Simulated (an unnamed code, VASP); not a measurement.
# Ta in VASP and in the unnamed code

Contents of POSCAR:

```
Ta
1.0
   -0.8737478697      1.7474957394      1.7474957394
    1.7474957394     -0.8737478697      1.7474957394
    1.7474957394      1.7474957394     -0.8737478697
Ta
1
Direct
    0.0000000000      0.0000000000      0.0000000000
```

The input INCAR.step1:

```
  PREC = Accurate
  ENCUT = 520
  ISMEAR = 0
  SIGMA = 0.15
  LREAL = False
  LASPH = True
  NELM = 100
  NBANDS = 12
  GGA = PE
  ALGO = Normal
  EDIFF = 1E-4
  LWAVE = True
  LCHARG = False
```

INCAR.step2

```
  PREC = Accurate
  ENCUT = 520
  EDIFF = 1E-7
  ISMEAR = 0
  SIGMA = 0.15
  LREAL = False
  LASPH = True
  NELM = 100
  ALGO = Normal
  ISIF = 2
  LWAVE = False
  LCHARG = False
  METAGGA = R2SCAN
  LMIXTAU = True
  NBANDS = 12
  ISTART = 1
```

KPOINTS

```
Automatic mesh
0
Gamma
  22 22 22
```

Input for the unnamed code:

```yaml
crystal:
  lattice:
    - [-0.8737478697, 1.7474957394, 1.7474957394]
    - [1.7474957394, -0.8737478697, 1.7474957394]
    - [1.7474957394, 1.7474957394, -0.8737478697]
  atoms:
    - { symbol: Ta, position: [0.0, 0.0, 0.0] }
basis:
  ecutwfc: 500
kpoints:
  mp_grid: { grid: [22, 22, 22] }
hamiltonian:
  xc: r2scan
scf:
  occupations: { method: gaussian, width: 0.15 }
output:
  forces: true
  stress: true
  eigenvalues: true
```

Alike in both runs: task single point; functional r2SCAN; k mesh 22 × 22 × 22; occupations gaussian, width 0.15 eV; no spin polarisation.

```csv
,VASP,unnamed code
version,VASP 6.6.1,unnamed code
potentials or method,"VASP PAW PBE potentials, release 64 (Ta_pv)","scalar-relativistic, plane waves, PAW"
plane-wave cutoff (eV),520,500
valence electrons in the cell,11,13
```

The unnamed code gave:

* gap on the k mesh at the Fermi level (eV): none
* pressure (GPa): 22.2

Question: What did VASP give for the same quantities?

Answer: gap on the k mesh at the Fermi level (eV): none; pressure (GPa): 23.2.

VASP's potentials were made for PBE, not for r2SCAN. A gap of «none» marks a metal or a gap that the smearing closes. With one functional, cell and mesh, what is left measures potentials, basis and numerics. VASP's potentials hold 11 valence electrons a cell and the unnamed code's 13, so a difference there can come from the potentials and not from the codes.

Spin-orbit coupling is off throughout.

Cost of the runs:

|  | VASP | unnamed code |
| --- | --- | --- |
| wall time | not given | 17 s |
| run on | 1 core | 1 thread |
| processor | Intel Xeon Platinum 8259CL (Skylake/Cascade Lake) | Intel Xeon at 2.5 GHz (Skylake/Cascade Lake) |
| launch command | `mpirun -np 1 vasp_std > vasp.out` | `dft run input.yaml --threads 1 --pin off --max-ram 2560MiB --backend cpu --events-out ev --progress --plain --runs-dir out` |

Each time is that of a single run on a shared host, so it is rough. A run may also have computed things that aren't shown. The unnamed code was a development build. These times show the scale of the cost.
